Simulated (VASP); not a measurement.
# NbP (Pmm2) in VASP: single point with PBE

Aim: the single point of NbP with PBE.

Program: VASP 6.6.1. These are calculated values, not measurements. Logs are shortened: lines on timing, memory, paths and dates and some standing lists are left out, and cuts for length are marked.

### 1 The cell of the first run

The structure is orthorhombic, space group Pmm2 (No. 25). The conventional cell has a = 3.347 Å, b = 3.347 Å, c = 17.428 Å, α = 90.00°, β = 90.00°, γ = 90.00°. Nb (site symmetry mm2) has 6 P at 2.54 to 2.55 Å and 8 Nb at 3.31 to 3.35 Å within 3.4 Å. Within 3.4 Å of Nb (site symmetry mm2) lie 4 P at 2.55 Å and 6 Nb at 3.31 to 3.35 Å. Nb (site symmetry mm2) has 6 P at 2.54 to 2.55 Å and 8 Nb at 3.31 to 3.35 Å within 3.4 Å. Within 3.4 Å of Nb (site symmetry mm2) lie 6 P at 2.54 to 2.55 Å and 6 Nb at 3.31 to 3.35 Å. Within 3.4 Å of P (site symmetry mm2) lie 6 Nb at 2.54 to 2.55 Å and 8 P at 3.31 to 3.35 Å. Within 3.4 Å of P (site symmetry mm2) lie 6 Nb at 2.54 to 2.55 Å and 6 P at 3.31 to 3.35 Å. Within 3.4 Å of P (site symmetry mm2) lie 6 Nb at 2.54 to 2.55 Å and 8 P at 3.31 to 3.35 Å. P (site symmetry mm2) has 4 Nb at 2.55 Å and 6 P at 3.31 to 3.35 Å within 3.4 Å.

### 2 Single point, PBE (the distance across one plane changed)

Input file INCAR:

```
PREC = Accurate
ENCUT = 520
EDIFF = 1E-6
ISMEAR = 0
SIGMA = 0.15
LREAL = False
LASPH = True
NELM = 60
ALGO = Fast
ISIF = 2
LWAVE = False
LCHARG = True
GGA = PE
LELF = True
LVHAR = True
NBANDS = 46
```

Input file KPOINTS:

```
Automatic mesh
0
Gamma
  14 14 4
```

Input file POSCAR:

```
NbP
1.0
   -3.3470468442      0.0000000000      0.0000000000
    0.0000000000     -3.3470468442      0.0000000000
    0.0000000000      0.0000000000     17.4279644792
Nb P
4 4
Direct
    0.0000000000      0.0000000000      0.3827698425
    0.5000000000      0.5000000000      0.0549069847
    0.5000000000      0.0000000000      0.2188384136
    0.0000000000      0.5000000000      0.5467012714
    0.5000000000      0.5000000000      0.4369060393
    1.0000000000      0.0000000000      0.1090431815
    1.0000000000      0.5000000000      0.2729746104
    0.5000000000      0.0000000000      0.6008374682
```

Potentials or basis: VASP PAW PBE potentials, release 64 (Nb_sv, P).

On the command line:

```bash
$ cat potpaw_PBE.64/Nb_sv/POTCAR potpaw_PBE.64/P/POTCAR > POTCAR
$ mpirun -np 1 vasp_std > vasp.out
```

OUTCAR:

```text
PREC = Accurate
   ENCUT = 520
   EDIFF = 1E-6
   ISMEAR = 0
   LREAL = False
   LASPH = True
   NELM = 60
   ISIF = 2
   GGA = PE

 ion  position               nearest neighbor table
   1  0.000  0.000  0.383-   7 2.54   7 2.54   5 2.55   5 2.55   5 2.55   5 2.55
   2  0.500  0.500  0.055-   6 2.55   6 2.55   6 2.55   6 2.55
   3  0.500  0.000  0.219-   6 2.54   6 2.54   7 2.55   7 2.55   7 2.55   7 2.55
   4  0.000  0.500  0.547-   5 2.54   5 2.54   8 2.55   8 2.55   8 2.55   8 2.55
   5  0.500  0.500  0.437-   4 2.54   4 2.54   1 2.55   1 2.55   1 2.55   1 2.55
   6  0.000  0.000  0.109-   3 2.54   3 2.54   2 2.55   2 2.55   2 2.55   2 2.55
   7  0.000  0.500  0.273-   1 2.54   1 2.54   3 2.55   3 2.55   3 2.55   3 2.55
   8  0.500  0.000  0.601-   4 2.55   4 2.55   4 2.55   4 2.55

  LATTYP: Found a simple tetragonal cell.
 ALAT       =     3.3470468442
 C/A-ratio  =     5.2069676017

  Lattice vectors:

 A1 = (  -3.3470468442,   0.0000000000,   0.0000000000)
 A2 = (   0.0000000000,  -3.3470468442,   0.0000000000)
 A3 = (   0.0000000000,   0.0000000000,  17.4279644792)

Analysis of symmetry for initial positions (statically):
=====================================================================
 Subroutine PRICEL returns:
 Original cell was already a primitive cell.

 Routine SETGRP: Setting up the symmetry group for a
 simple tetragonal supercell.

 Subroutine GETGRP returns: Found  4 space group operations
 (whereof  4 operations were pure point group operations)
 out of a pool of 16 trial point group operations.

The static configuration has the point symmetry C_2v.

Analysis of symmetry for dynamics (positions and initial velocities):
=====================================================================
 Subroutine PRICEL returns:
 Original cell was already a primitive cell.

 Routine SETGRP: Setting up the symmetry group for a
 simple tetragonal supercell.

 Subroutine GETGRP returns: Found  4 space group operations
 (whereof  4 operations were pure point group operations)
 out of a pool of 16 trial point group operations.

The dynamic configuration has the point symmetry C_2v.

 Subroutine INISYM returns: Found  4 space group operations
 (whereof  4 operations are pure point group operations),
 and found     1 'primitive' translations

----------------------------------------------------------------------------------------

                                     Primitive cell

  volume of cell :     195.2407

  direct lattice vectors                    reciprocal lattice vectors
    -3.347046844  0.000000000  0.000000000    -0.298770841  0.000000000  0.000000000
     0.000000000 -3.347046844  0.000000000     0.000000000 -0.298770841  0.000000000
     0.000000000  0.000000000 17.427964479     0.000000000  0.000000000  0.057379047

  length of vectors
     3.347046844  3.347046844 17.427964479     0.298770841  0.298770841  0.057379047

  position of ions in fractional coordinates (direct lattice)
     0.000000000  0.000000000  0.382769842
     0.500000000  0.500000000  0.054906985
     0.500000000  0.000000000  0.218838414
     0.000000000  0.500000000  0.546701271
     0.500000000  0.500000000  0.436906039
     0.000000000  0.000000000  0.109043181
     0.000000000  0.500000000  0.272974610
     0.500000000  0.000000000  0.600837468

  ion indices of the primitive-cell ions
   primitive index   ion index
                 1           1
                 2           2
                 3           3
                 4           4
                 5           5
                 6           6
                 7           7
                 8           8

----------------------------------------------------------------------------------------

 KPOINTS: Automatic mesh

Automatic generation of k-mesh.
 Grid dimensions read from file:
 generate k-points for:   14   14    4

 Generating k-lattice:

  Cartesian coordinates                     Fractional coordinates (reciprocal lattice)
    -0.021340774  0.000000000  0.000000000     0.071428571  0.000000000  0.000000000
     0.000000000 -0.021340774  0.000000000     0.000000000  0.071428571  0.000000000
     0.000000000  0.000000000  0.014344762     0.000000000  0.000000000  0.250000000

  Length of vectors
     0.021340774  0.021340774  0.014344762

  Shift w.r.t. Gamma in fractional coordinates (k-lattice)
     0.000000000  0.000000000  0.000000000

 Subroutine IBZKPT returns following result:
 ===========================================

 Found    192 irreducible k-points:

 Following reciprocal coordinates:
            Coordinates               Weight
  0.000000  0.000000  0.000000      1.000000
  0.071429  0.000000  0.000000      2.000000
  0.000000  0.071429  0.000000      2.000000
  0.142857  0.000000  0.000000      2.000000
  0.000000  0.142857  0.000000      2.000000
  0.214286  0.000000  0.000000      2.000000
[... 16 lines left out ...]
  0.357143  0.071429  0.000000      4.000000
 -0.071429  0.357143  0.000000      4.000000
 [... further k-points ...]
   k-points           NKPTS =    192   k-points in BZ     NKDIM =    192   number of bands    NBANDS=     46
   number of dos      NEDOS =    301   number of ions     NIONS =      8
   total plane-waves  NPLWV = 109760
   dimension x,y,z NGX =    28 NGY =   28 NGZ =  140
   dimension x,y,z NGXF=    56 NGYF=   56 NGZF=  280
   ions per type =               4   4
   NGX,Y,Z   is equivalent  to a cutoff of  13.91, 13.91, 13.35 a.u.
   NGXF,Y,Z  is equivalent  to a cutoff of  27.81, 27.81, 26.71 a.u.
 SYSTEM =  unknown system
   PREC   = accura    normal or accurate (medium, high low for compatibility)
   ISTART =      0    job   : 0-new  1-cont  2-samecut
   ICHARG =      2    charge: 1-file 2-atom 10-const
   ISPIN  =      1    spin polarized calculation?
   LNONCOLLINEAR =      F non collinear calculations
   LSORBIT =      F    spin-orbit coupling
   LASPH  =      T    aspherical Exc in radial PAW
   ENCUT  =  520.0 eV  38.22 Ry    6.18 a.u.   6.22  6.22 32.40*2*pi/ulx,y,z
   NELM   =     60;   NELMIN=  2; NELMDL= -5     # of ELM steps
   EDIFF  = 0.1E-05   stopping-criterion for ELM
   LREAL  =      F    real-space projection
   EDIFFG = 0.1E-04   stopping-criterion for IOM
   NSW    =      0    number of steps for IOM
   IBRION =     -1    ionic relax: 0-MD 1-quasi-New 2-CG
   NFREE  =      0    steps in history (QN), initial steepest desc. (CG)
   ISIF   =      2    stress and relaxation
   ISYM   =      2    0-nonsym 1-usesym 2-fastsym
   POTIM  = 0.5000    time-step for ionic-motion
   TEBEG  =    0.0;   TEEND  =   0.0 temperature during run
   PSTRESS=    0.0 pullay stress
   NELECT =      72.0000    total number of electrons
   NUPDOWN=      -1.0000    fix difference up-down
   EMIN   =  10.00;   EMAX   =-10.00  energy-range for DOS
   EFERMI =   0.00;   METHOD = LEGACY
   ISMEAR =     0;   SIGMA  =   0.15  broadening in eV -4-tet -1-fermi 0-gaus
   EFERMI_NEDOS =   21; number of points for ismear=-14 and -15
   IALGO  =     68    algorithm
   IMIX   =      4    mixing-type and parameters
     AMIX     =   0.40;   BMIX     =  1.00
     AMIX_MAG =   1.60;   BMIX_MAG =  1.00
  volume/ion in A,a.u.               =      24.41       164.69
  Fermi-wavevector in a.u.,A,eV,Ry     =   1.173984  2.218508 18.752078  1.378239
  Thomas-Fermi vector in A             =   2.310389
   LORBIT       =      0    0 simple, 1 ext, 2 COOP (PROOUT), +10 PAW based schemes
   GGA     = PE    functional components
   LHFCALC =     F    Hartree Fock is set to
   AEXX    =    0.0000 exact exchange contribution
   IVDW    =     0    specifies the selected vdW correction
   LEPSILON=     F    determine dielectric tensor
   LRPA    =     F    only Hartree local field effects (RPA)
 non-spin polarized calculation
 RMM-DIIS sequential band-by-band and
 Gauss-broadening in eV      SIGMA  =   0.15
  energy-cutoff  :      520.00
  volume of cell :      195.24
 maximum number of plane-waves:      5288
 NGX is ok and might be reduce to    28

 number of electron      71.9999999 magnetization

 Free energy of the ion-electron system (eV)
  ---------------------------------------------------
  ext. energy  EPLUGINS =         0.00000000
  ---------------------------------------------------
  free energy    TOTEN  =       -67.47608867 eV

  energy without entropy =      -67.41507955  energy(sigma->0) =      -67.44558411

 E-fermi :   5.4512     XC(G=0):  -8.8637

 val. band max:        5.4503479238   @ k =   0.5000   0.2857   0.5000
 cond. band min:       5.4519457344   @ k =   0.2857   0.0714   0.0000
 fundamental gap:      0.0015978106
 Fermi energy:         5.4511700256

 k-point     1 :       0.0000    0.0000    0.0000
  band No.  band energies     occupation
      1     -49.6491      2.00000
      2     -49.4557      2.00000
      3     -49.4291      2.00000
      4     -49.3366      2.00000
      5     -25.8005      2.00000
      6     -25.6826      2.00000
[... 38 lines left out ...]
     45       8.5216      0.00000
     46       8.7021      0.00000

 k-point     2 :       0.0714    0.0000    0.0000
  band No.  band energies     occupation
      1     -49.6483      2.00000
      2     -49.4548      2.00000
      3     -49.4281      2.00000
      4     -49.3358      2.00000
      5     -25.7988      2.00000
      6     -25.6808      2.00000
[... 38 lines left out ...]
     45       8.4787      0.00000
     46       8.8268      0.00000

 k-point     3 :       0.0000    0.0714    0.0000
  band No.  band energies     occupation
      1     -49.6482      2.00000
      2     -49.4549      2.00000
      3     -49.4282      2.00000
      4     -49.3357      2.00000
      5     -25.7981      2.00000
      6     -25.6806      2.00000
[... 1018 lines left out ...]
     45       8.2451      0.00000
     46       8.5086      0.00000

 k-point    24 :      -0.0714    0.3571    0.0000
  band No.  band energies     occupation
      1     -49.6343      2.00000
      2     -49.4409      2.00000
      3     -49.4148      2.00000
      4     -49.3218      2.00000
      5     -25.8149      2.00000
      6     -25.7584      2.00000
[... 38 lines left out ...]
     45       8.2661      0.00000
     46       8.4337      0.00000

 [... further k-points ...]

------------------------ aborting loop because EDIFF is reached ----------------------------------------

  FORCE on cell =-STRESS in cart. coord.  units (eV):
  Direction    XX          YY          ZZ          XY          YZ          ZX
  --------------------------------------------------------------------------------------
  -------------------------------------------------------------------------------------
  Total       -3.8794820     -3.9824293     -1.7538018      0.0000000      0.0000000      0.0000000
  in kB      -31.8356758    -32.6804790    -14.3919897      0.0000000      0.0000000      0.0000000
  external PRESSURE =     -26.3027148 kB  Pullay stress =       0.0000000 kB

 VOLUME and BASIS-vectors are now :
 -----------------------------------------------------------------------------
  energy-cutoff  :      520.00
  volume of cell :      195.24
      direct lattice vectors                 reciprocal lattice vectors
    -3.347046844  0.000000000  0.000000000    -0.298770841  0.000000000  0.000000000
     0.000000000 -3.347046844  0.000000000     0.000000000 -0.298770841  0.000000000
     0.000000000  0.000000000 17.427964479     0.000000000  0.000000000  0.057379047

 POSITION                                       TOTAL-FORCE (eV/Angst)
 -----------------------------------------------------------------------------------
      0.00000      0.00000      6.67090         0.000000      0.000000     -0.274181
     -1.67352     -1.67352      0.95692         0.000000      0.000000      1.032653
     -1.67352      0.00000      3.81391         0.000000      0.000000     -0.347218
      0.00000     -1.67352      9.52789         0.000000      0.000000      0.249121
     -1.67352     -1.67352      7.61438         0.000000      0.000000      0.082239
      0.00000      0.00000      1.90040         0.000000      0.000000     -0.742390
      0.00000     -1.67352      4.75739         0.000000      0.000000      0.192157
     -1.67352      0.00000     10.47137         0.000000      0.000000     -0.192380
 -----------------------------------------------------------------------------------
    total drift:                               -0.000000     -0.000000      0.006909

  FREE ENERGIE OF THE ION-ELECTRON SYSTEM (eV)
  ---------------------------------------------------
  free  energy   TOTEN  =       -67.4760886689 eV

  energy  without entropy=      -67.4150795468  energy(sigma->0) =      -67.44558411
```

Run time: 2 h. Hardware: 1 thread of Oxide Virtual Turin-like, shared host; peak memory 1.2 GiB.

Results:

| Quantity | Value |
| --- | --- |
| Free energy | -67.4761 eV |
| Pressure | -2.6 GPa |
| Largest force | 1.033 eV/Å |
| Band gap on the k mesh | zero (bands 36 and 37 overlap by 1.38 eV) |

Forces in eV/Å, atoms in the order of the input:
```
Nb   0.000  0.000 -0.274
Nb   0.000  0.000  1.033
Nb   0.000  0.000 -0.347
Nb   0.000  0.000  0.249
P    0.000  0.000  0.082
P    0.000  0.000 -0.742
P    0.000  0.000  0.192
P    0.000  0.000 -0.192
```

Stress tensor (GPa, compression positive):
```
-3.18  0.00  0.00
 0.00 -3.27  0.00
 0.00  0.00 -1.44
```

Caveat: the cell differs from its parent crystal (the distance across one plane changed); forces of over 1 eV/Å act on the atoms, so gaps and moduli don't describe the material at rest.
